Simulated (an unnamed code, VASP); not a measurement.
## One calculation of Bi2Se3, two programs

INCAR

```
SYSTEM = Bi2Se3
PREC = Accurate ; ENCUT = 500
EDIFF = 1E-7 ; ISMEAR = 0
SIGMA = 0.1 ; LREAL = .FALSE.
LASPH = .TRUE. ; NELM = 120
ALGO = Normal ; ISIF = 3
LWAVE = .FALSE. ; LCHARG = .FALSE.
GGA = PE ; IBRION = 2
NSW = 100 ; EDIFFG = -0.01
GGA_COMPAT = .FALSE. ; NELMIN = 4
```

Contents of KPOINTS:

```
Automatic mesh
0
G
  10 10 4
  0 0 0
```

File POSCAR:

```
Bi2Se3
1.0
    4.1467689083      0.0000000000      0.0000000000
    0.0000000000      4.1467689083      0.0000000000
    0.0000000000      0.0000000000     11.0214328324
Bi Se
2 3
Direct
    0.0000000000      0.0000000000      0.0000000000
    0.5000000000      0.5000000000      0.5000000000
    0.0000000000      0.0000000000      0.5000000000
    0.0000000000      0.0000000000      0.7637688908
    0.0000000000      0.0000000000      0.2362311092
```

Input for the unnamed code:

```yaml
crystal:
  lattice:
    - [4.1467689083, 0.0, 0.0]
    - [0.0, 4.1467689083, 0.0]
    - [0.0, 0.0, 11.0214328324]
  atoms:
    - { symbol: Bi, position: [0.0, 0.0, 0.0] }
    - { symbol: Bi, position: [0.5, 0.5, 0.5] }
    - { symbol: Se, position: [0.0, 0.0, 0.5] }
    - { symbol: Se, position: [0.0, 0.0, 0.7637688908] }
    - { symbol: Se, position: [0.0, 0.0, 0.2362311092] }
basis:
  ecutwfc: 420
kpoints:
  mp_grid: { grid: [10, 10, 4] }
hamiltonian:
  xc: pbe
scf:
  occupations: { method: gaussian, width: 0.1 }
output:
  forces: true
  stress: true
  eigenvalues: true
relax:
  adjacent_minimum: "off"
  f_tol: 0.01
  max_steps: 80
  cell: { stress_tol: 0.05 }
```

Alike in both runs: task relaxation of cell and atoms; functional PBE; k mesh 10 × 10 × 4; occupations gaussian, width 0.1 eV; no spin polarisation.

```csv
,VASP,unnamed code
version,VASP 6.6.1,unnamed code
potentials or method,"VASP PAW PBE potentials, release 64 (Bi_d, Se)","scalar-relativistic, plane waves, PAW"
plane-wave cutoff (eV),500,420
valence electrons in the cell,48,78
```

|  | VASP | unnamed code | unnamed code less VASP |
| --- | --- | --- | --- |
| gap on the k mesh at the Fermi level, each at its own relaxed structure (eV) | none | none | - |
| relaxed volume (Å³/atom) | 37.24 | 37.26 | +0.015 |
| relaxed length of the cell vector where the two differ most in proportion (Å) | 4.156 | 4.158 | +0.0015 |

A gap of «none» marks a metal or a gap that the smearing closes. VASP's potentials hold 48 valence electrons a cell and the unnamed code's 78, so a difference there can come from the potentials and not from the codes.

Spin-orbit coupling is off throughout.

Time and hardware:

|  | unnamed code | VASP |
| --- | --- | --- |
| wall time | 145 s | not given |
| run on | 1 thread | 1 core |
| processor | Intel Xeon Platinum 8488C (Sapphire Rapids) | virtual AMD Turin |
| launch command | `dft run input.yaml --threads 1 --pin off --max-ram 2560MiB --backend cpu --events-out ev --progress --plain --runs-dir out` | `mpirun -np 1 vasp_std > vasp.out` |

Each time is that of a single run on a host shared with other jobs, which can slow it. The unnamed code's time covers its whole relaxation, of 5 steps. The unnamed code was a development build. These times show the scale of the cost.
